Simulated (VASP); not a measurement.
# Be2C: single point with PBE+D3(BJ)

The system is Be2C.

```xyz
3
Lattice="0.0000 2.1623 2.1623 2.1623 0.0000 2.1623 2.1623 2.1623 0.0000" Properties=species:S:1:pos:R:3 pbc="T T T"
Be    3.2295    3.2450    3.2355
Be    1.1012    1.0835    1.0761
C    -0.0046   -0.0030    0.0097
```

| Property | Result |
| --- | --- |
| Program | VASP 6.6.1 |
| Task | single point |
| Functional | PBE |
| Dispersion | D3(BJ) |
| Potentials or basis | VASP PAW PBE potentials, release 64 (Be, C) |
| Cutoff | 520 eV |
| k mesh | 3 × 4 × 1, shifted |
| Occupations | gaussian, width 0.1 eV |
| Spin | no spin polarisation |
| Dipole correction | no |
| Further INCAR settings | ALGO = Normal; EDIFF = 1e-06; NBANDS = 11 |

* Pressure: -8.2 GPa
* Largest force: 0.291 eV/Å
* Band gap on the k mesh: 4.45 eV, indirect (least direct gap 5.83 eV)
* Dispersion energy per atom: -0.313 eV

Forces on the atoms (eV/Å):
```
Be   0.181 -0.064  0.086
Be  -0.256 -0.007  0.138
C    0.075  0.071 -0.224
```

Stress tensor (GPa, compression positive):
```
-9.84 -1.59  3.20
-1.59 -7.12  1.43
 3.20  1.43 -7.57
```

Levels at points of the mesh, in eV from the valence-band top:
| k point | band 1 | band 2 | band 3 | band 4 | band 5 | band 6 | band 7 | band 8 |
| --- | --- | --- | --- | --- | --- | --- | --- | --- |
| (0.08, 0.06, 0.25) | -13.72 | -3.10 | -1.16 | 0.00 | 5.83 | 6.49 | 6.91 | 8.45 |

Run time: 5.2 s on 1 thread of Intel(R) Xeon(R) Platinum 8375C CPU @ 2.90GHz (Ice Lake), on a shared host, peak memory 0.14 GiB.

Caveat: the k points lie up to 2.52 Å⁻¹ apart. A k mesh can miss the band edges.
